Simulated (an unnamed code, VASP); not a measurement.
## Two plane-wave programs on TiO2

POSCAR

```
TiO2
1.0
    2.7060340000     -2.7066550000      0.0000000000
    2.7060340000      2.7066550000      0.0000000000
   -2.6335310000      0.0000000000      4.7966370000
Ti O
2 4
Direct
    0.8658900000      0.1341100000      0.7500000000
    0.1341100000      0.8658900000      0.2500000000
    0.0887550000      0.3312210000      0.1671490000
    0.9112450000      0.6687790000      0.8328510000
    0.6687790000      0.9112450000      0.3328510000
    0.3312210000      0.0887550000      0.6671490000
```

The input INCAR.step1:

```
SYSTEM = TiO2
PREC = Accurate
ENCUT = 520
ISMEAR = -1
SIGMA = 0.05
LREAL = .False.
LASPH = .True.
NELM = 100
NBANDS = 33
GGA = PE
ALGO = Normal
EDIFF = 1E-4
LWAVE = .True.
LCHARG = .False.
```

File INCAR.step2:

```
SYSTEM = TiO2
PREC = Accurate
ENCUT = 520
EDIFF = 1E-6
ISMEAR = -1
SIGMA = 0.05
LREAL = .False.
LASPH = .True.
NELM = 100
ALGO = Normal
ISIF = 2
LWAVE = .False.
LCHARG = .False.
METAGGA = R2SCAN
LMIXTAU = .True.
NBANDS = 33
ISTART = 1
```

File KPOINTS:

```
regular mesh
0
Gamma
  8 8 6
  0 0 0
```

Contents of input.yaml:

```yaml
crystal:
  lattice:
    - [2.706034, -2.706655, 0.0]
    - [2.706034, 2.706655, 0.0]
    - [-2.633531, 0.0, 4.796637]
  atoms:
    - { symbol: Ti, position: [0.86589, 0.13411, 0.75] }
    - { symbol: Ti, position: [0.13411, 0.86589, 0.25] }
    - { symbol: O, position: [0.088755, 0.331221, 0.167149] }
    - { symbol: O, position: [0.911245, 0.668779, 0.832851] }
    - { symbol: O, position: [0.668779, 0.911245, 0.332851] }
    - { symbol: O, position: [0.331221, 0.088755, 0.667149] }
hamiltonian:
  xc: r2scan
  pseudopotentials: { kind: paw }
kpoints:
  mp_grid: { grid: [8, 8, 6] }
  band_path:
    path:
      - [[0.0, 0.0, 0.0], [-0.4612513445, -0.4612513445, 0.0808612034], [-0.5021272409, -0.5021272409, 0.252610114], [-0.5, -0.5, 0.5], [-0.5794315881, -0.4205684119, 0.5]]
      - [[-0.4205684119, 0.4205684119, 0.5], [0.0, 0.0, 0.5], [-0.4203754482, -0.4203754482, 0.9091122929], [-0.4978727591, -0.4978727591, 0.747389886]]
      - [[-0.5796245518, 0.4203754482, 0.0908877071], [-0.5387486555, 0.4612513445, -0.0808612034], [-0.5, 0.5, 0.0], [0.0, 0.0, 0.0], [-0.5, 0.0, 0.0]]
      - [[-0.5, 0.0, 0.5], [0.0, 0.0, 0.0]]
    npoints: 14
scf:
  occupations: { method: fermi_dirac, width: 0.05 }
  n_extra_bands: 15
output:
  forces: true
  stress: true
  eigenvalues: true
  fatbands: false
```

Alike in both runs: functional r2SCAN; k mesh 8 × 8 × 6; occupations fermi-dirac, width 0.05 eV; no spin polarisation.

```csv
,VASP,unnamed code
version,VASP 6.6.1,unnamed code
potentials or method,"VASP PAW PBE potentials, release 64 (Ti_sv, O)",unnamed-code PAW
plane-wave cutoff (eV),520,500
valence electrons in the cell,48,48
task,single point,band structure
```

|  | VASP | unnamed code | unnamed code less VASP |
| --- | --- | --- | --- |
| gap on the k mesh at the Fermi level (eV) | 2.46 | 2.44 | -0.021 |
| least direct gap on the mesh (eV) | 2.82 | 2.79 | -0.029 |
| pressure (GPa) | -5.2 | -6.4 | -1.12 |
| traceless stress, the component that is largest in VASP (GPa) | -0.23 | -0.32 | -0.092 |
| rms of the force components (eV/Å) | 0.099 | 0.110 | +0.0109 |

VASP's potentials were made for PBE, not for r2SCAN. Atom by atom the forces differ by 0.021 eV/Å (rms over components).

Run times:

|  | VASP | unnamed code |
| --- | --- | --- |
| wall time | not given | 48 s |
| run on | 1 core | 2 threads |
| processor | Intel Xeon 8259CL | Intel Xeon at 2.5 GHz (Skylake/Cascade Lake) |
| launch command | `mpirun -np 1 vasp_std > vasp.out` | `dft run input.yaml --threads 2 --pin off --max-ram 5632MiB --backend cpu --events-out ev --progress --plain --runs-dir out` |

Each time is that of a single run on a shared host, so it is rough. A time includes anything else that the run computed. The unnamed code was a development build. These times show the scale of the cost.
